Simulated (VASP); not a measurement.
# GaN in VASP: single point with PBE

Aim: the single point of GaN with PBE.

All numbers are computed with VASP 6.6.1; they aren't measurements. Logs are shortened: lines on timing, memory, paths and dates and some standing lists are left out, and cuts for length are marked.

## Step 1: The cell of the first run

The cell holds a slab with vacuum, 24 atoms: a = 6.152 Å, b = 6.152 Å, c = 28.054 Å, α = 90.00°, β = 90.00°, γ = 116.91°.

## Step 2: Single point, PBE

File INCAR:

```
SYSTEM = GaN
ALGO     = Normal         ! electronic algorithm
DIPOL    = 0.5 0.5 0.383
EDIFF    = 1E-6           ! SCF threshold, eV
ENCUT    = 520            ! plane-wave cutoff, eV
GGA      = PE             ! functional
GGA_COMPAT= .FALSE.      
IDIPOL   = 3            
ISIF     = 2              ! what is computed and relaxed
ISMEAR   = 0              ! smearing method
KPAR     = 4            
LASPH    = .TRUE.         ! aspherical terms in the spheres
LCHARG   = .FALSE.        ! write CHGCAR
LDIPOL   = .TRUE.       
LREAL    = .FALSE.        ! projectors in reciprocal space
LWAVE    = .FALSE.        ! write WAVECAR
NBANDS   = 126            ! bands
NELM     = 120            ! most SCF steps
NELMDL   = -8           
PREC     = Accurate       ! precision mode
SIGMA    = 0.1            ! smearing width, eV
```

File KPOINTS:

```
k-points
0
G
  7 7 1
  0 0 0
```

File POSCAR:

```
GaN
1.0
    6.1520446281      0.0000000000      0.0000000000
   -2.7846162569      5.4857602397      0.0000000000
    0.0000000000      0.0000000000     28.0535102763
Ga N
12 12
Direct
   -0.0060046129      1.0060046129      0.2764721465
    0.4939953871      0.5060046129      0.2764721465
    0.5115236002      0.9884763998      0.2959668196
    0.0115236002      0.4884763998      0.2959668196
    0.7581746579      0.7418253421      0.3676718142
    0.2581746579      0.2418253421      0.3676718142
    0.2604102344      0.7395897656      0.3982000340
    0.7604102344      0.2395897656      0.3982000340
    0.5112865486      0.4887134514      0.4663854871
    0.0112865486      0.9887134514      0.4663854871
    0.0088863774      0.4911136226      0.4982011988
    0.5088863774      0.9911136226      0.4982011988
    0.8213009862      0.1786990138      0.2673578668
    0.3213009862      0.6786990138      0.2673578668
    0.3238148046      0.1761851954      0.2987798186
    0.8238148046      0.6761851954      0.2987798186
    0.5710361981      0.9289638019      0.3660414712
    0.0710361981      0.4289638019      0.3660414712
    0.0721199829      0.9278800171      0.3987592203
    0.5721199829      0.4278800171      0.3987592203
    0.3238833653      0.6761166347      0.4654910996
    0.8238833653      0.1761166347      0.4654910996
    0.8251770206      0.6748229794      0.4957114588
    0.3251770206      0.1748229794      0.4957114588
```

Potentials or basis: VASP PAW PBE potentials, release 64 (Ga_d, N).

Started as:

```
> cat potpaw_PBE.64/Ga_d/POTCAR potpaw_PBE.64/N/POTCAR > POTCAR
> mpirun -np 4 vasp_std > vasp.out
```

OUTCAR:

```text
SYSTEM = GaN
   EDIFF = 1E-6
   ENCUT = 520
   GGA = PE
   ISIF = 2
   ISMEAR = 0
   LASPH = .TRUE.
   LREAL = .FALSE.
   NELM = 120
   NELMDL = -8
   PREC = Accurate

 ion  position               nearest neighbor table
   1  0.994  0.006  0.276-  13 1.83  16 1.92  15 1.92
   2  0.494  0.506  0.276-  14 1.83  15 1.92  16 1.92
   3  0.512  0.988  0.296-  14 1.90  13 1.90  15 1.97  17 2.06
   4  0.012  0.488  0.296-  13 1.90  14 1.90  16 1.97  18 2.06
   5  0.758  0.742  0.368-  20 1.95  19 1.95  17 1.96  16 2.05
   6  0.258  0.242  0.368-  19 1.95  20 1.95  18 1.96  15 2.05
   7  0.260  0.740  0.398-  18 1.95  17 1.95  19 1.97  21 2.00
   8  0.760  0.240  0.398-  17 1.95  18 1.95  20 1.97  22 2.00
   9  0.511  0.489  0.466-  24 1.93  23 1.93  21 1.97  20 2.00
  10  0.011  0.989  0.466-  23 1.93  24 1.93  22 1.97  19 2.00
  11  0.009  0.491  0.498-  23 1.93  22 1.97  21 1.97
  12  0.509  0.991  0.498-  24 1.93  21 1.97  22 1.97
  13  0.821  0.179  0.267-   1 1.83   4 1.90   3 1.90
  14  0.321  0.679  0.267-   2 1.83   3 1.90   4 1.90
  15  0.324  0.176  0.299-   2 1.92   1 1.92   3 1.97   6 2.05
  16  0.824  0.676  0.299-   1 1.92   2 1.92   4 1.97   5 2.05
  17  0.571  0.929  0.366-   8 1.95   7 1.95   5 1.96   3 2.06
  18  0.071  0.429  0.366-   7 1.95   8 1.95   6 1.96   4 2.06
  19  0.072  0.928  0.399-   6 1.95   5 1.95   7 1.97  10 2.00
  20  0.572  0.428  0.399-   5 1.95   6 1.95   8 1.97   9 2.00
  21  0.324  0.676  0.465-   9 1.97  12 1.97  11 1.97   7 2.00
  22  0.824  0.176  0.465-  10 1.97  11 1.97  12 1.97   8 2.00
  23  0.825  0.675  0.496-  10 1.93   9 1.93  11 1.93
  24  0.325  0.175  0.496-   9 1.93  10 1.93  12 1.93

  LATTYP: Found a base centered orthorhombic cell.
 ALAT       =     6.4368578703
 B/A-ratio  =     1.6290651604
 C/A-ratio  =     4.3582615682

  Lattice vectors:

 A1 = (   6.1520446281,   0.0000000000,   0.0000000000)
 A2 = (  -2.7846162569,   5.4857602397,   0.0000000000)
 A3 = (   0.0000000000,   0.0000000000,  28.0535102763)

Analysis of symmetry for initial positions (statically):
=====================================================================
 Subroutine PRICEL returns following result:

  LATTYP: Found a simple orthorhombic cell.
 ALAT       =     3.2184289352
 B/A-ratio  =     1.6290651604
 C/A-ratio  =     8.7165231364

  Lattice vectors:

 A1 = (   1.6837141856,   2.7428801199,   0.0000000000)
 A2 = (  -4.4683304425,   2.7428801199,   0.0000000000)
 A3 = (   0.0000000000,   0.0000000000,  28.0535102763)

   2 primitive cells build up your supercell.

 Routine SETGRP: Setting up the symmetry group for a
 base centered orthorhombic supercell.

 Subroutine GETGRP returns: Found  2 space group operations
 (whereof  2 operations were pure point group operations)
 out of a pool of  8 trial point group operations.

The static configuration has the point symmetry C_1h.

Analysis of symmetry for dynamics (positions and initial velocities):
=====================================================================
 Subroutine PRICEL returns following result:

  LATTYP: Found a simple orthorhombic cell.
 ALAT       =     3.2184289352
 B/A-ratio  =     1.6290651604
 C/A-ratio  =     8.7165231364

  Lattice vectors:

 A1 = (   1.6837141856,   2.7428801199,   0.0000000000)
 A2 = (  -4.4683304425,   2.7428801199,   0.0000000000)
 A3 = (   0.0000000000,   0.0000000000,  28.0535102763)

   2 primitive cells build up your supercell.

 Routine SETGRP: Setting up the symmetry group for a
 base centered orthorhombic supercell.

 Subroutine GETGRP returns: Found  2 space group operations
 (whereof  2 operations were pure point group operations)
 out of a pool of  8 trial point group operations.

The dynamic configuration has the point symmetry C_1h.

 Subroutine INISYM returns: Found  2 space group operations
 (whereof  2 operations are pure point group operations),
 and found     2 'primitive' translations

[... 33 lines left out ...]
                 4           8
                 5          10
                 6          11
                 7          13
                 8          15
                 9          17
                10          19
                11          22
                12          23

----------------------------------------------------------------------------------------

 KPOINTS: k-points

Automatic generation of k-mesh.
 Grid dimensions read from file:
 generate k-points for:    7    7    1

 Generating k-lattice:

  Cartesian coordinates                     Fractional coordinates (reciprocal lattice)
     0.023221084  0.011787210  0.000000000     0.142857143 -0.000000000  0.000000000
     0.000000000  0.026041449  0.000000000     0.000000000  0.142857143  0.000000000
     0.000000000  0.000000000  0.035646163     0.000000000  0.000000000  1.000000000

  Length of vectors
     0.026041449  0.026041449  0.035646163

  Shift w.r.t. Gamma in fractional coordinates (k-lattice)
     0.000000000  0.000000000  0.000000000

 Subroutine IBZKPT returns following result:
 ===========================================

 Found     16 irreducible k-points:

 Following reciprocal coordinates:
            Coordinates               Weight
  0.000000  0.000000  0.000000      1.000000
  0.142857 -0.000000  0.000000      4.000000
  0.285714 -0.000000  0.000000      4.000000
  0.428571 -0.000000  0.000000      4.000000
  0.142857  0.142857  0.000000      2.000000
  0.285714  0.142857  0.000000      4.000000
[... 8 lines left out ...]
  0.428571  0.428571  0.000000      2.000000
 -0.428571  0.428571  0.000000      2.000000
   k-points           NKPTS =     16   k-points in BZ     NKDIM =     16   number of bands    NBANDS=    126
   number of dos      NEDOS =    301   number of ions     NIONS =     24
   total plane-waves  NPLWV = 483840
   dimension x,y,z NGX =    48 NGY =   48 NGZ =  210
   dimension x,y,z NGXF=    96 NGYF=   96 NGZF=  420
   ions per type =              12  12
   NGX,Y,Z   is equivalent  to a cutoff of  12.97, 12.97, 12.44 a.u.
   NGXF,Y,Z  is equivalent  to a cutoff of  25.94, 25.94, 24.89 a.u.
 SYSTEM =  GaN
   PREC   = accura    normal or accurate (medium, high low for compatibility)
   ISTART =      0    job   : 0-new  1-cont  2-samecut
   ICHARG =      2    charge: 1-file 2-atom 10-const
   ISPIN  =      1    spin polarized calculation?
   LNONCOLLINEAR =      F non collinear calculations
   LSORBIT =      F    spin-orbit coupling
   LASPH  =      T    aspherical Exc in radial PAW
   ENCUT  =  520.0 eV  38.22 Ry    6.18 a.u.  11.44 11.44 52.16*2*pi/ulx,y,z
   NELM   =    120;   NELMIN=  2; NELMDL= -8     # of ELM steps
   EDIFF  = 0.1E-05   stopping-criterion for ELM
   LREAL  =      F    real-space projection
   EDIFFG = 0.1E-04   stopping-criterion for IOM
   NSW    =      0    number of steps for IOM
   IBRION =     -1    ionic relax: 0-MD 1-quasi-New 2-CG
   NFREE  =      0    steps in history (QN), initial steepest desc. (CG)
   ISIF   =      2    stress and relaxation
   ISYM   =      2    0-nonsym 1-usesym 2-fastsym
   POTIM  = 0.5000    time-step for ionic-motion
   TEBEG  =    0.0;   TEEND  =   0.0 temperature during run
   PSTRESS=    0.0 pullay stress
   NELECT =     216.0000    total number of electrons
   NUPDOWN=      -1.0000    fix difference up-down
   EMIN   =  10.00;   EMAX   =-10.00  energy-range for DOS
   EFERMI =   0.00;   METHOD = LEGACY
   ISMEAR =     0;   SIGMA  =   0.10  broadening in eV -4-tet -1-fermi 0-gaus
   EFERMI_NEDOS =   21; number of points for ismear=-14 and -15
   IALGO  =     38    algorithm
   IMIX   =      4    mixing-type and parameters
     AMIX     =   0.40;   BMIX     =  1.00
     AMIX_MAG =   1.60;   BMIX_MAG =  1.00
  volume/ion in A,a.u.               =      39.45       266.21
  Fermi-wavevector in a.u.,A,eV,Ry     =   1.000334  1.890357 13.614909  1.000668
  Thomas-Fermi vector in A             =   2.132683
   LORBIT       =      0    0 simple, 1 ext, 2 COOP (PROOUT), +10 PAW based schemes
   GGA     = PE    functional components
   LHFCALC =     F    Hartree Fock is set to
   AEXX    =    0.0000 exact exchange contribution
   IVDW    =     0    specifies the selected vdW correction
   LEPSILON=     F    determine dielectric tensor
   LRPA    =     F    only Hartree local field effects (RPA)
 non-spin polarized calculation
 Gauss-broadening in eV      SIGMA  =   0.10
  energy-cutoff  :      520.00
  volume of cell :      946.77
 maximum number of plane-waves:     25543
 NGX is ok and might be reduce to    48

 number of electron     216.0000028 magnetization

 dipolmoment           0.000000      0.000000     -0.075700 electrons x Angstroem

 Free energy of the ion-electron system (eV)
  ---------------------------------------------------
  ext. energy  EPLUGINS =         0.00000000
  ---------------------------------------------------
  free energy    TOTEN  =      -138.67221486 eV

  energy without entropy =     -138.67221486  energy(sigma->0) =     -138.67221486

 E-fermi :  -1.7506     XC(G=0):  -3.9812

 val. band max:       -2.1813145507   @ k =   0.0000   0.0000   0.0000
 cond. band min:      -1.3223465696   @ k =   0.0000   0.0000   0.0000
 fundamental gap:      0.8589679811
 Fermi energy:        -1.7505900340

 k-point     1 :       0.0000    0.0000    0.0000
  band No.  band energies     occupation
      1     -18.1029      2.00000
      2     -17.7793      2.00000
      3     -17.5813      2.00000
      4     -17.4577      2.00000
      5     -17.4437      2.00000
      6     -17.2426      2.00000
[... 1957 lines left out ...]
    119       3.1824      0.00000
    120       3.2817      0.00000
 [bands above 120 left out]

------------------------ aborting loop because EDIFF is reached ----------------------------------------

 vacuum level on the upper side and lower side of the slab       (xc-potential included)        -0.352         0.048

  FORCE on cell =-STRESS in cart. coord.  units (eV):
  Direction    XX          YY          ZZ          XY          YZ          ZX
  --------------------------------------------------------------------------------------
  -------------------------------------------------------------------------------------
  Total       -0.8783418      1.7348418     -1.8650234      2.5740169      0.5343158     -0.8704377
  in kB       -1.4863827      2.9358032     -3.1561044      4.3559057      0.9042011     -1.4730068
  external PRESSURE =      -0.5688946 kB  Pullay stress =       0.0000000 kB

 VOLUME and BASIS-vectors are now :
 -----------------------------------------------------------------------------
  energy-cutoff  :      520.00
  volume of cell :      946.77
      direct lattice vectors                 reciprocal lattice vectors
     6.152044628  0.000000000  0.000000000     0.162547585  0.082510469  0.000000000
    -2.784616257  5.485760240  0.000000000     0.000000000  0.182290140  0.000000000
     0.000000000  0.000000000 28.053510276     0.000000000  0.000000000  0.035646163

 POSITION                                       TOTAL-FORCE (eV/Angst)
 -----------------------------------------------------------------------------------
      6.09838      0.03294      7.75601         0.026462     -0.016244      0.028152
      1.63005      2.77582      7.75601         0.026462     -0.016244      0.028152
      0.39439      5.42254      8.30291        -0.041353      0.025385     -0.042491
     -1.28933      2.67966      8.30291        -0.041353      0.025385     -0.042491
      2.59863      4.06948     10.31449         0.145466     -0.089294      0.118810
      0.91491      1.32660     10.31449         0.145466     -0.089294      0.118810
[... 16 lines left out ...]
      3.19740      3.70192     13.90645         0.542774     -0.333181      0.153013
      1.51369      0.95904     13.90645         0.542774     -0.333181      0.153013
 -----------------------------------------------------------------------------------
    total drift:                                0.000212     -0.000133     -0.003598

  FREE ENERGIE OF THE ION-ELECTRON SYSTEM (eV)
  ---------------------------------------------------
  free  energy   TOTEN  =      -138.6722148586 eV

  energy  without entropy=     -138.6722148586  energy(sigma->0) =     -138.67221486

 vacuum level on the upper side and lower side of the slab         2.760         3.165
```

Wall time 42 min (4 MPI ranks of Oxide Virtual Turin-like, shared host); peak memory 1.8 GiB.

Results:

```
Free energy            : -138.6722 eV
Largest force          : 2.327 eV/Å
Band gap on the k mesh : 0.86 eV
```

Forces on the atoms (eV/Å):
```
Ga   0.026 -0.016  0.028
Ga   0.026 -0.016  0.028
Ga  -0.041  0.025 -0.042
Ga  -0.041  0.025 -0.042
Ga   0.145 -0.089  0.119
Ga   0.145 -0.089  0.119
Ga  -0.309  0.189 -0.129
Ga  -0.309  0.189 -0.129
Ga   0.756 -0.464  0.818
Ga   0.756 -0.464  0.818
Ga  -1.312  0.805 -1.745
Ga  -1.312  0.805 -1.745
N    0.005 -0.003  0.027
N    0.005 -0.003  0.027
N   -0.004  0.003 -0.097
N   -0.004  0.003 -0.097
N    0.010 -0.006  0.135
N    0.010 -0.006  0.135
N   -0.045  0.028 -0.380
N   -0.045  0.028 -0.380
N    0.226 -0.139  1.113
N    0.226 -0.139  1.113
N    0.543 -0.333  0.153
N    0.543 -0.333  0.153
```

Levels at points of the mesh, in eV from the valence-band top:
| k point | band 106 | band 107 | band 108 | band 109 | band 110 | band 111 |
| --- | --- | --- | --- | --- | --- | --- |
| (0.00, 0.00, 0.00) | -0.05 | -0.05 | 0.00 | 0.86 | 1.98 | 2.09 |
